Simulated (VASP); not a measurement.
# Sr2NbTlO6 (Fm-3m) in VASP: single point with PBE

Aim: the single point of Sr2NbTlO6 with PBE.

Program: VASP 6.6.1. These are calculated values, not measurements. Logs are shortened: lines on timing, memory, paths and dates and some standing lists are left out, and cuts for length are marked.

## 1. The cell of the first run

Symmetry: Fm-3m, No. 225, cubic system. Conventional cell: a = 8.270 Å, b = 8.270 Å, c = 8.270 Å, α = 90.00°, β = 90.00°, γ = 90.00°. Within 3.9 Å of Sr (site symmetry -43m) lie 12 O at 2.92 Å and 4 Tl at 3.58 Å and 4 Nb at 3.58 Å. Within 2.8 Å of Tl (site symmetry m-3m) lie 6 O at 2.11 Å. Within 2.7 Å of Nb (site symmetry m-3m) lie 6 O at 2.03 Å. Within 2.7 Å of O (site symmetry 4mm) lie 1 Nb at 2.03 Å and 1 Tl at 2.11 Å.

## 2. Single point, PBE

Input file INCAR:

```
  PREC = Accurate
  ENCUT = 600
  EDIFF = 1E-6
  ISMEAR = -1
  SIGMA = 0.1
  LREAL = F
  LASPH = T
  NELM = 120
  ALGO = Normal
  ISIF = 2
  LWAVE = F
  LCHARG = F
  GGA = PE
  NBANDS = 52
  GGA_COMPAT = F
```

Input file KPOINTS:

```
regular mesh
0
Gamma
  6 6 6
```

Input file POSCAR:

```
Sr2NbTlO6
1.0
    0.0000000000      4.1347530000      4.1347530000
    4.1347530000      0.0000000000      4.1347530000
    4.1347530000      4.1347530000      0.0000000000
Sr Tl Nb O
2 1 1 6
Direct
    0.2500000000      0.2500000000      0.2500000000
    0.7500000000      0.7500000000      0.7500000000
    0.0000000000      0.0000000000      0.0000000000
    0.5000000000      0.5000000000      0.5000000000
    0.7451000000      0.2549000000      0.2549000000
    0.2549000000      0.7451000000      0.2549000000
    0.2549000000      0.7451000000      0.7451000000
    0.7451000000      0.2549000000      0.7451000000
    0.2549000000      0.2549000000      0.7451000000
    0.7451000000      0.7451000000      0.2549000000
```

Potentials or basis: VASP PAW PBE potentials, release 64 (Sr_sv, Tl_d, Nb_sv, O).

Started as:

```
cat potpaw_PBE.64/Sr_sv/POTCAR potpaw_PBE.64/Tl_d/POTCAR potpaw_PBE.64/Nb_sv/POTCAR potpaw_PBE.64/O/POTCAR > POTCAR
mpirun -np 1 vasp_std > vasp.out
```

OUTCAR:

```text
PREC = Accurate
   ENCUT = 600
   EDIFF = 1E-6
   ISMEAR = -1
   LREAL = F
   LASPH = T
   NELM = 120
   ISIF = 2
   GGA = PE

 ion  position               nearest neighbor table
   1  0.250  0.250  0.250-   5 2.92   6 2.92   9 2.92   7 2.92   8 2.92   9 2.92   6 2.92   7 2.92
                            10 2.92   5 2.92   8 2.92  10 2.92   4 3.58   3 3.58   3 3.58   4 3.58
   2  0.750  0.750  0.750-   6 2.92   7 2.92   9 2.92   5 2.92   8 2.92   9 2.92   5 2.92   6 2.92
                            10 2.92   7 2.92   8 2.92  10 2.92   3 3.58   4 3.58   4 3.58   4 3.58
   3  0.000  0.000  0.000-   5 2.11   6 2.11   7 2.11   8 2.11   9 2.11  10 2.11   2 3.58   2 3.58
                             1 3.58   2 3.58   2 3.58   1 3.58   1 3.58   1 3.58
   4  0.500  0.500  0.500-   5 2.03   6 2.03   7 2.03   8 2.03   9 2.03  10 2.03   1 3.58   1 3.58
                             1 3.58   2 3.58   1 3.58   2 3.58   2 3.58   2 3.58
   5  0.745  0.255  0.255-   4 2.03   3 2.11   1 2.92   1 2.92   2 2.92   2 2.92
   6  0.255  0.745  0.255-   4 2.03   3 2.11   1 2.92   1 2.92   2 2.92   2 2.92
   7  0.255  0.745  0.745-   4 2.03   3 2.11   2 2.92   1 2.92   1 2.92   2 2.92
   8  0.745  0.255  0.745-   4 2.03   3 2.11   2 2.92   1 2.92   1 2.92   2 2.92
   9  0.255  0.255  0.745-   4 2.03   3 2.11   1 2.92   1 2.92   2 2.92   2 2.92
  10  0.745  0.745  0.255-   4 2.03   3 2.11   2 2.92   1 2.92   1 2.92   2 2.92

  LATTYP: Found a face centered cubic cell.
 ALAT       =     8.2695060000

  Lattice vectors:

 A1 = (   0.0000000000,   4.1347530000,   4.1347530000)
 A2 = (   4.1347530000,   0.0000000000,   4.1347530000)
 A3 = (   4.1347530000,   4.1347530000,   0.0000000000)

Analysis of symmetry for initial positions (statically):
=====================================================================
 Subroutine PRICEL returns:
 Original cell was already a primitive cell.

 Routine SETGRP: Setting up the symmetry group for a
 face centered cubic supercell.

 Subroutine GETGRP returns: Found 48 space group operations
 (whereof 48 operations were pure point group operations)
 out of a pool of 48 trial point group operations.

The static configuration has the point symmetry O_h .

Analysis of symmetry for dynamics (positions and initial velocities):
=====================================================================
 Subroutine PRICEL returns:
 Original cell was already a primitive cell.

 Routine SETGRP: Setting up the symmetry group for a
 face centered cubic supercell.

 Subroutine GETGRP returns: Found 48 space group operations
 (whereof 48 operations were pure point group operations)
[... 119 lines left out ...]
   PSTRESS=    0.0 pullay stress
   NELECT =      82.0000    total number of electrons
   NUPDOWN=      -1.0000    fix difference up-down
   EMIN   =  10.00;   EMAX   =-10.00  energy-range for DOS
   EFERMI =   0.00;   METHOD = LEGACY
   ISMEAR =    -1;   SIGMA  =   0.10  broadening in eV -4-tet -1-fermi 0-gaus
   EFERMI_NEDOS =   21; number of points for ismear=-14 and -15
   IALGO  =     38    algorithm
   IMIX   =      4    mixing-type and parameters
     AMIX     =   0.40;   BMIX     =  1.00
     AMIX_MAG =   1.60;   BMIX_MAG =  1.00
  volume/ion in A,a.u.               =      14.14        95.41
  Fermi-wavevector in a.u.,A,eV,Ry     =   1.365274  2.579994 25.360901  1.863974
  Thomas-Fermi vector in A             =   2.491517
   LORBIT       =      0    0 simple, 1 ext, 2 COOP (PROOUT), +10 PAW based schemes
   GGA     = PE    functional components
   LHFCALC =     F    Hartree Fock is set to
   AEXX    =    0.0000 exact exchange contribution
   IVDW    =     0    specifies the selected vdW correction
   LEPSILON=     F    determine dielectric tensor
   LRPA    =     F    only Hartree local field effects (RPA)
 non-spin polarized calculation
  energy-cutoff  :      600.00
  volume of cell :      141.38
 maximum number of plane-waves:      4766
   NGX = 23   NGY = 23   NGZ = 23

 number of electron      81.9999996 magnetization

 Free energy of the ion-electron system (eV)
  ---------------------------------------------------
  ext. energy  EPLUGINS =         0.00000000
  ---------------------------------------------------
  free energy    TOTEN  =       -67.67323420 eV

  energy without entropy =      -67.67323337  energy(sigma->0) =      -67.67323379

 E-fermi :   5.6689     XC(G=0): -10.7070

 val. band max:        4.2567646015   @ k =   0.5000   0.0000   0.0000
 cond. band min:       7.2296169304   @ k =   0.5000   0.0000   0.0000
 fundamental gap:      2.9728523289
 Fermi energy:         5.6689032806

 k-point     1 :       0.0000    0.0000    0.0000
  band No.  band energies     occupation
      1     -51.0017      2.00000
      2     -29.6419      2.00000
      3     -29.6163      2.00000
      4     -27.0981      2.00000
      5     -27.0981      2.00000
      6     -27.0981      2.00000
[... 869 lines left out ...]
     51      11.4941      0.00000
     52      11.7218      0.00000

------------------------ aborting loop because EDIFF is reached ----------------------------------------

  FORCE on cell =-STRESS in cart. coord.  units (eV):
  Direction    XX          YY          ZZ          XY          YZ          ZX
  --------------------------------------------------------------------------------------
  -------------------------------------------------------------------------------------
  Total        3.8926533      3.8926533      3.8926533      0.0000000     -0.0000000     -0.0000000
  in kB       44.1141178     44.1141178     44.1141178      0.0000000     -0.0000000     -0.0000000
  external PRESSURE =      44.1141178 kB  Pullay stress =       0.0000000 kB

 VOLUME and BASIS-vectors are now :
 -----------------------------------------------------------------------------
  energy-cutoff  :      600.00
  volume of cell :      141.38
      direct lattice vectors                 reciprocal lattice vectors
     0.000000000  4.134753000  4.134753000    -0.120926208  0.120926208  0.120926208
     4.134753000  0.000000000  4.134753000     0.120926208 -0.120926208  0.120926208
     4.134753000  4.134753000  0.000000000     0.120926208  0.120926208 -0.120926208

 POSITION                                       TOTAL-FORCE (eV/Angst)
 -----------------------------------------------------------------------------------
      2.06738      2.06738      2.06738         0.000000      0.000000      0.000000
      6.20213      6.20213      6.20213        -0.000000     -0.000000      0.000000
      0.00000      0.00000      0.00000         0.000000     -0.000000      0.000000
      4.13475      4.13475      4.13475         0.000000     -0.000000      0.000000
      2.10790      4.13475      4.13475         2.771752     -0.000000      0.000000
      4.13475      2.10790      4.13475         0.000000      2.771752      0.000000
      6.16161      4.13475      4.13475        -2.771752     -0.000000      0.000000
      4.13475      6.16161      4.13475         0.000000     -2.771752      0.000000
      4.13475      4.13475      2.10790         0.000000     -0.000000      2.771752
      4.13475      4.13475      6.16161         0.000000     -0.000000     -2.771752
 -----------------------------------------------------------------------------------
    total drift:                               -0.000000     -0.000000     -0.000000

  FREE ENERGIE OF THE ION-ELECTRON SYSTEM (eV)
  ---------------------------------------------------
  free  energy   TOTEN  =       -67.6732341966 eV

  energy  without entropy=      -67.6732333739  energy(sigma->0) =      -67.67323379
```

stdout:

```text
POSCAR found type information on POSCAR SrTlNbO
 POSCAR found :  4 types and      10 ions
 scaLAPACK will be used
 LDA part: xc-table for (Slater+PW92), standard interpolation
 POSCAR, INCAR and KPOINTS ok, starting setup
 FFT: planning ... GRIDC
 FFT: planning ... GRID_SOFT
 FFT: planning ... GRID
 WAVECAR not read
 entering main loop
```

Run time: 5 min. Hardware: 1 thread of Intel Xeon 8481C, shared host; peak memory 0.41 GiB.

What came out:

- Free energy: -67.6732 eV
- Pressure: 4.4 GPa
- Largest force: 2.772 eV/Å
- Band gap on the k mesh: 2.97 eV

Forces in eV/Å, atoms in the order of the input:
```
Sr   0.000  0.000  0.000
Sr   0.000  0.000  0.000
Tl   0.000  0.000  0.000
Nb   0.000  0.000  0.000
O    2.772  0.000  0.000
O    0.000  2.772  0.000
O   -2.772  0.000  0.000
O    0.000 -2.772  0.000
O    0.000  0.000  2.772
O    0.000  0.000 -2.772
```

Levels at points of the mesh, in eV from the valence-band top:
```csv
k point,band 37,band 38,band 39,band 40,band 41,band 42,band 43,band 44,band 45,band 46
"(0.00, 0.00, 0.00)",-1.16,-1.16,-0.49,-0.49,-0.49,3.01,3.01,3.01,3.48,4.62
"(0.50, 0.00, 0.00)",-1.30,-1.09,-0.95,0.00,0.00,2.97,3.12,3.12,5.31,6.03
"(0.50, 0.50, 0.00)",-1.42,-1.42,-1.29,-1.29,-0.56,2.99,3.18,3.63,3.63,6.00
```

Caveat: the cell stands under pressure; spin-orbit coupling is left out, which moves the levels of the heavy elements; forces of over 1 eV/Å act on the atoms, so gaps and moduli don't describe the material at rest.
